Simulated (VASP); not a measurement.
# TiO (Pm-3m) in VASP: single point with r2SCAN+U

Aim: the single point of TiO with r2SCAN+U.

Everything below comes from runs of VASP 6.6.1. Logs are shortened: lines on timing, memory, paths and dates and some standing lists are left out, and cuts for length are marked.

**1. The cell of the first run**

The structure is cubic, space group Pm-3m (No. 221). The conventional cell has a = 4.087 Å, b = 4.087 Å, c = 4.087 Å, α = 90.00°, β = 90.00°, γ = 90.00°. Ti (site symmetry 4/mmm) has 4 O at 2.04 Å within 2.7 Å. Within 2.7 Å of O (site symmetry 4/mmm) lie 4 Ti at 2.04 Å.

**2. Single point, r2SCAN+U, collinear spin**

Contents of POSCAR:

```
TiO
1.0
    4.0866680000      0.0000000000      0.0000000000
    0.0000000000      4.0866680000      0.0000000000
    0.0000000000      0.0000000000      4.0866680000
Ti O
3 3
Direct
    0.5000000000      0.5000000000      0.0000000000
    0.0000000000      0.5000000000      0.5000000000
    0.5000000000      0.0000000000      0.5000000000
    0.0000000000      0.5000000000      0.0000000000
    0.5000000000      0.0000000000      0.0000000000
    0.0000000000      0.0000000000      0.5000000000
```

Contents of INCAR.step1:

```
PREC = Accurate
ENCUT = 660
ISMEAR = 0
SIGMA = 0.1
LREAL = F
LASPH = T
NELM = 200
ISPIN = 2
MAGMOM = 1 0 0 0 0 0
LMAXMIX = 4
LDAU = T
LDAUTYPE = 2
LDAUL = 2 -1
LDAUU = 4 0
LDAUJ = 0 0
NBANDS = 40
GGA = PE
ALGO = Normal
EDIFF = 1E-5
LWAVE = T
LCHARG = F
GGA_COMPAT = F
```

Contents of INCAR.step2:

```
PREC = Accurate
ENCUT = 660
EDIFF = 1E-6
ISMEAR = 0
SIGMA = 0.1
LREAL = F
LASPH = T
NELM = 200
ALGO = Normal
ISIF = 2
LWAVE = F
LCHARG = F
ISPIN = 2
MAGMOM = 1 0 0 0 0 0
LORBIT = 11
LMAXMIX = 4
LDAU = T
LDAUTYPE = 2
LDAUL = 2 -1
LDAUU = 4 0
LDAUJ = 0 0
LDAUPRINT = 1
METAGGA = R2SCAN
LMIXTAU = T
NBANDS = 40
ISTART = 1
GGA_COMPAT = F
```

Contents of KPOINTS:

```
Automatic mesh
0
Gamma
  4 4 4
```

Potentials or basis: VASP PAW PBE potentials, release 64 (Ti_sv, O).

On the command line:

```sh
$ cat potpaw_PBE.64/Ti_sv/POTCAR potpaw_PBE.64/O/POTCAR > POTCAR
$ cp INCAR.step1 INCAR
$ mpirun -np 1 vasp_std > vasp.out
$ cp INCAR.step2 INCAR
$ mpirun -np 1 vasp_std > vasp.out
```

OUTCAR:

```text
PREC = Accurate
   ENCUT = 660
   EDIFF = 1E-6
   ISMEAR = 0
   LREAL = F
   LASPH = T
   NELM = 200
   ISIF = 2
   ISPIN = 2
   LORBIT = 11
   METAGGA = R2SCAN
   ISTART = 1

 ion  position               nearest neighbor table
   1  0.500  0.500  0.000-   4 2.04   5 2.04   5 2.04   4 2.04   2 2.89   3 2.89   3 2.89   2 2.89
                             3 2.89   2 2.89   3 2.89   2 2.89
   2  0.000  0.500  0.500-   4 2.04   6 2.04   4 2.04   6 2.04   1 2.89   1 2.89   3 2.89   3 2.89
                             1 2.89   3 2.89   1 2.89   3 2.89
   3  0.500  0.000  0.500-   5 2.04   6 2.04   5 2.04   6 2.04   1 2.89   1 2.89   1 2.89   2 2.89
                             1 2.89   2 2.89   2 2.89   2 2.89
   4  0.000  0.500  0.000-   1 2.04   2 2.04   2 2.04   1 2.04
   5  0.500  0.000  0.000-   1 2.04   3 2.04   3 2.04   1 2.04
   6  0.000  0.000  0.500-   2 2.04   3 2.04   2 2.04   3 2.04

  LATTYP: Found a simple cubic cell.
 ALAT       =     4.0866680000

  Lattice vectors:

 A1 = (   4.0866680000,   0.0000000000,   0.0000000000)
 A2 = (   0.0000000000,   4.0866680000,   0.0000000000)
 A3 = (   0.0000000000,   0.0000000000,   4.0866680000)

Analysis of symmetry for initial positions (statically):
=====================================================================
 Subroutine PRICEL returns:
 Original cell was already a primitive cell.

 Routine SETGRP: Setting up the symmetry group for a
 simple cubic supercell.

 Subroutine GETGRP returns: Found 48 space group operations
 (whereof 48 operations were pure point group operations)
 out of a pool of 48 trial point group operations.

The static configuration has the point symmetry O_h .

Analysis of symmetry for dynamics (positions and initial velocities):
=====================================================================
 Subroutine PRICEL returns:
 Original cell was already a primitive cell.

 Routine SETGRP: Setting up the symmetry group for a
 simple cubic supercell.

 Subroutine GETGRP returns: Found 48 space group operations
 (whereof 48 operations were pure point group operations)
 out of a pool of 48 trial point group operations.

The dynamic configuration has the point symmetry O_h .

Analysis of structural, dynamic, and magnetic symmetry:
=====================================================================
 Subroutine PRICEL returns:
 Original cell was already a primitive cell.

 Routine SETGRP: Setting up the symmetry group for a
 simple cubic supercell.

 Subroutine GETGRP returns: Found 16 space group operations
 (whereof 16 operations were pure point group operations)
 out of a pool of 48 trial point group operations.

The overall configuration has the point symmetry D_4h.

 Subroutine INISYM returns: Found 16 space group operations
 (whereof 16 operations are pure point group operations),
 and found     1 'primitive' translations

----------------------------------------------------------------------------------------

                                     Primitive cell

  volume of cell :      68.2509

  direct lattice vectors                    reciprocal lattice vectors
     4.086668000  0.000000000  0.000000000     0.244698126  0.000000000  0.000000000
     0.000000000  4.086668000  0.000000000     0.000000000  0.244698126  0.000000000
     0.000000000  0.000000000  4.086668000     0.000000000  0.000000000  0.244698126

  length of vectors
     4.086668000  4.086668000  4.086668000     0.244698126  0.244698126  0.244698126

  position of ions in fractional coordinates (direct lattice)
     0.500000000  0.500000000  0.000000000
     0.000000000  0.500000000  0.500000000
     0.500000000  0.000000000  0.500000000
     0.000000000  0.500000000  0.000000000
[... 89 lines left out ...]
   EMIN   =  10.00;   EMAX   =-10.00  energy-range for DOS
   EFERMI =   0.00;   METHOD = LEGACY
   ISMEAR =     0;   SIGMA  =   0.10  broadening in eV -4-tet -1-fermi 0-gaus
   EFERMI_NEDOS =   21; number of points for ismear=-14 and -15
   IALGO  =     38    algorithm
   IMIX   =      4    mixing-type and parameters
     AMIX     =   0.40;   BMIX     =  1.00
     AMIX_MAG =   1.60;   BMIX_MAG =  1.00
  volume/ion in A,a.u.               =      11.38        76.76
  Fermi-wavevector in a.u.,A,eV,Ry     =   1.514154  2.861336 31.193567  2.292662
  Thomas-Fermi vector in A             =   2.623850
   LORBIT       =     11    0 simple, 1 ext, 2 COOP (PROOUT), +10 PAW based schemes
 LDA+U is selected, type is set to LDAUTYPE =  2
   angular momentum for each species LDAUL =     2   -1
   U (eV)           for each species LDAUU =   4.0  0.0
   J (eV)           for each species LDAUJ =   0.0  0.0
   METAGGA = R2SCAN    functional components
   LHFCALC =     F    Hartree Fock is set to
   AEXX    =    0.0000 exact exchange contribution
   IVDW    =     0    specifies the selected vdW correction
   LEPSILON=     F    determine dielectric tensor
   LRPA    =     F    only Hartree local field effects (RPA)
 spin polarized calculation
 Gauss-broadening in eV      SIGMA  =   0.10
  energy-cutoff  :      660.00
  volume of cell :       68.25
 maximum number of plane-waves:      2666
 NGX is ok and might be reduce to    36

atom =   1  type =  1  l = 2

 onsite density matrix

spin component  1
[... 83 lines left out ...]
  o =  0.0609  v =  0.0000  0.0000  0.0000  0.0000  0.0000  0.0000  0.0000  0.0000 -1.0000  0.0000      0.0000  0.0000  0.0000  0.0000  0.0000  0.0000  0.0000  0.0000  0.0000  0.0000
  o =  0.0690  v =  0.0000 -0.0000  0.0000  1.0000  0.0000  0.0000  0.0000  0.0000  0.0000  0.0000      0.0000  0.0000  0.0000  0.0000  0.0000  0.0000  0.0000  0.0000  0.0000  0.0000
  o =  0.1133  v =  0.0000  0.0000  0.0000  0.0000  0.0000  1.0000  0.0000  0.0000  0.0000  0.0000      0.0000  0.0000  0.0000  0.0000  0.0000  0.0000  0.0000  0.0000  0.0000  0.0000
  o =  0.1145  v =  0.0000  0.0000  0.0000  0.0000  0.0000  0.0000 -1.0000  0.0000 -0.0000  0.0000      0.0000  0.0000  0.0000  0.0000  0.0000  0.0000  0.0000  0.0000  0.0000  0.0000
  o =  0.1448  v =  0.0000  0.0000  0.0000  0.0000  0.0000  0.0000  0.0000  0.5021  0.0000  0.8648      0.0000  0.0000  0.0000  0.0000  0.0000  0.0000  0.0000  0.0000  0.0000  0.0000
  o =  0.1533  v =  0.0000  0.0000  0.0000  0.0000  0.0000  0.0000 -0.0000  0.8648 -0.0000 -0.5021      0.0000  0.0000  0.0000  0.0000  0.0000  0.0000  0.0000  0.0000  0.0000  0.0000
  o =  0.1618  v =  0.0000  0.0000 -0.8662 -0.0000  0.4998  0.0000  0.0000  0.0000  0.0000  0.0000      0.0000  0.0000  0.0000  0.0000  0.0000  0.0000  0.0000  0.0000  0.0000  0.0000
  o =  0.2632  v =  0.0000  0.0000  0.4998 -0.0000  0.8662  0.0000  0.0000  0.0000  0.0000  0.0000      0.0000  0.0000  0.0000  0.0000  0.0000  0.0000  0.0000  0.0000  0.0000  0.0000
  o =  0.3555  v =  0.0000 -1.0000  0.0000 -0.0000  0.0000  0.0000  0.0000  0.0000  0.0000  0.0000      0.0000  0.0000  0.0000  0.0000  0.0000  0.0000  0.0000  0.0000  0.0000  0.0000
  o =  0.3556  v =  1.0000  0.0000  0.0000  0.0000  0.0000  0.0000  0.0000  0.0000  0.0000  0.0000      0.0000  0.0000  0.0000  0.0000  0.0000  0.0000  0.0000  0.0000  0.0000  0.0000

 number of electron      53.9999994 magnetization       2.3748619

 Free energy of the ion-electron system (eV)
  ---------------------------------------------------
  ext. energy  EPLUGINS =         0.00000000
  ---------------------------------------------------
  free energy    TOTEN  =       -64.22212548 eV

  energy without entropy =      -64.20998779  energy(sigma->0) =      -64.21605664

 E-fermi :   8.7990     XC(G=0): -12.5906

 val. band max:        8.7501492264   @ k =   0.5000   0.5000   0.5000
 cond. band min:       8.8528625718   @ k =   0.5000   0.2500   0.2500
 fundamental gap:      0.1027133454
 Fermi energy:         8.7989559795

 spin component 1

 k-point     1 :       0.0000    0.0000    0.0000
  band No.  band energies     occupation
      1     -52.4139      1.00000
      2     -52.2723      1.00000
      3     -52.2717      1.00000
      4     -27.8019      1.00000
      5     -27.8019      1.00000
      6     -27.8005      1.00000
[... 745 lines left out ...]
     38      14.7000      0.00000
     39      14.7000      0.00000
 Fermi energy:         8.7989559795

 spin component 2

 k-point     1 :       0.0000    0.0000    0.0000
  band No.  band energies     occupation
      1     -51.6432      1.00000
      2     -51.5082      1.00000
      3     -51.5062      1.00000
      4     -27.0912      1.00000
      5     -27.0912      1.00000
      6     -27.0905      1.00000
[... 745 lines left out ...]
     38      15.1266      0.00000
     39      15.1283      0.00000
 [bands above 39 left out]

------------------------ aborting loop because EDIFF is reached ----------------------------------------

  FORCE on cell =-STRESS in cart. coord.  units (eV):
  Direction    XX          YY          ZZ          XY          YZ          ZX
  --------------------------------------------------------------------------------------
  -------------------------------------------------------------------------------------
  Total        3.2447789      3.2447789      3.2584386      0.0000000      0.0000000      0.0000000
  in kB       76.1706421     76.1706421     76.4913029      0.0000000      0.0000000      0.0000000
  external PRESSURE =      76.2775290 kB  Pullay stress =       0.0000000 kB

 VOLUME and BASIS-vectors are now :
 -----------------------------------------------------------------------------
  energy-cutoff  :      660.00
  volume of cell :       68.25
      direct lattice vectors                 reciprocal lattice vectors
     4.086668000  0.000000000  0.000000000     0.244698126  0.000000000  0.000000000
     0.000000000  4.086668000  0.000000000     0.000000000  0.244698126  0.000000000
     0.000000000  0.000000000  4.086668000     0.000000000  0.000000000  0.244698126

 POSITION                                       TOTAL-FORCE (eV/Angst)
 -----------------------------------------------------------------------------------
      2.04333      2.04333      0.00000         0.000000      0.000000      0.000000
      0.00000      2.04333      2.04333         0.000000      0.000000      0.000000
      2.04333      0.00000      2.04333         0.000000      0.000000      0.000000
      0.00000      2.04333      0.00000         0.000000      0.000000      0.000000
      2.04333      0.00000      0.00000         0.000000      0.000000      0.000000
      0.00000      0.00000      2.04333         0.000000      0.000000      0.000000
 -----------------------------------------------------------------------------------
    total drift:                                0.000000      0.000000      0.000000

  FREE ENERGIE OF THE ION-ELECTRON SYSTEM (eV)
  ---------------------------------------------------
  free  energy   TOTEN  =       -64.2221254828 eV

  energy  without entropy=      -64.2099877922  energy(sigma->0) =      -64.21605664

 total charge

# of ion       s       p       d       tot
------------------------------------------
    1        2.196   6.210   1.768  10.173
    2        2.196   6.209   1.768  10.173
    3        2.196   6.209   1.768  10.173
    4        1.562   3.556   0.000   5.118
    5        1.562   3.556   0.000   5.118
    6        1.562   3.556   0.000   5.118
--------------------------------------------------
tot         11.274  29.297   5.303  45.874

 magnetization (x)

# of ion       s       p       d       tot
------------------------------------------
    1        0.012   0.019   0.611   0.642
    2        0.012   0.019   0.614   0.645
    3        0.012   0.019   0.614   0.645
    4       -0.000  -0.012   0.000  -0.013
    5       -0.000  -0.012   0.000  -0.013
    6       -0.000  -0.012   0.000  -0.013
--------------------------------------------------
tot          0.034   0.021   1.838   1.893
```

Wall time 16 min (1 thread of Oxide Virtual Turin-like, shared host); peak memory 0.28 GiB.

What came out:

- Free energy: -64.2221 eV
- Pressure: 7.6 GPa
- Net moment: 2.37 μB per cell
- Site moments: Ti +0.64, +0.65 (each value once); O -0.01 μB
- Valence electrons inside the program's atomic spheres: Ti 10.17; O 5.12

Levels at points of the mesh, in eV from the Fermi level:
Spin up:
| k point | band 25 | band 26 | band 27 | band 28 | band 29 | band 30 | band 31 | band 32 |
| --- | --- | --- | --- | --- | --- | --- | --- | --- |
| (0.00, 0.00, 0.00) | -3.69 | -2.48 | -2.48 | -2.48 | 1.60 | 1.60 | 1.60 | 1.93 |
| (0.50, 0.00, 0.00) | -3.69 | -2.23 | -0.72 | -0.72 | 0.58 | 0.81 | 0.82 | 1.15 |
| (0.00, 0.00, 0.50) | -3.69 | -2.23 | -0.72 | -0.72 | 0.58 | 0.82 | 0.82 | 1.15 |
| (0.50, 0.50, 0.00) | -2.43 | -1.96 | -0.96 | -0.96 | 0.82 | 0.96 | 0.96 | 2.42 |
| (0.00, 0.50, 0.50) | -2.43 | -1.96 | -0.96 | -0.96 | 0.82 | 0.95 | 0.95 | 2.42 |
| (0.50, 0.50, 0.50) | -1.60 | -1.60 | -1.60 | -0.91 | 1.60 | 1.60 | 1.60 | 3.11 |
Spin down:
| k point | band 22 | band 23 | band 24 | band 25 | band 26 | band 27 | band 28 | band 29 | band 30 | band 31 |
| --- | --- | --- | --- | --- | --- | --- | --- | --- | --- | --- |
| (0.00, 0.00, 0.00) | -4.17 | -3.72 | -3.72 | -3.72 | -0.68 | -0.68 | -0.68 | 2.26 | 2.26 | 2.26 |
| (0.50, 0.00, 0.00) | -4.73 | -4.27 | -4.27 | -2.86 | -0.26 | 1.13 | 1.14 | 1.63 | 1.77 | 2.31 |
| (0.00, 0.00, 0.50) | -4.73 | -4.27 | -4.27 | -2.85 | -0.25 | 1.13 | 1.13 | 1.63 | 1.76 | 2.32 |
| (0.50, 0.50, 0.00) | -5.61 | -5.34 | -3.24 | -1.62 | -0.09 | 0.56 | 0.56 | 2.81 | 2.81 | 2.86 |
| (0.00, 0.50, 0.50) | -5.61 | -5.34 | -3.24 | -1.62 | -0.09 | 0.55 | 0.56 | 2.81 | 2.81 | 2.86 |
| (0.50, 0.50, 0.50) | -6.76 | -3.53 | -3.53 | -0.18 | -0.05 | -0.05 | -0.05 | 3.58 | 3.62 | 3.63 |

Eigenvalues of the final occupation matrices:
| site | spin | trace | eigenvalues |
| --- | --- | --- | --- |
| site 1 d | 1 | 1.20 | 0.07 0.16 0.26 0.35 0.35 |
| site 1 d | 2 | 0.59 | 0.06 0.11 0.11 0.14 0.15 |
| site 2 d | 1 | 1.21 | 0.07 0.16 0.26 0.36 0.36 |
| site 2 d | 2 | 0.59 | 0.06 0.11 0.11 0.14 0.15 |
| site 3 d | 1 | 1.21 | 0.07 0.16 0.26 0.36 0.36 |
| site 3 d | 2 | 0.59 | 0.06 0.11 0.11 0.14 0.15 |

Caveat: the k points lie up to 0.38 Å⁻¹ apart; the PAW data sets were made with another functional, which shifts forces and pressure a little.
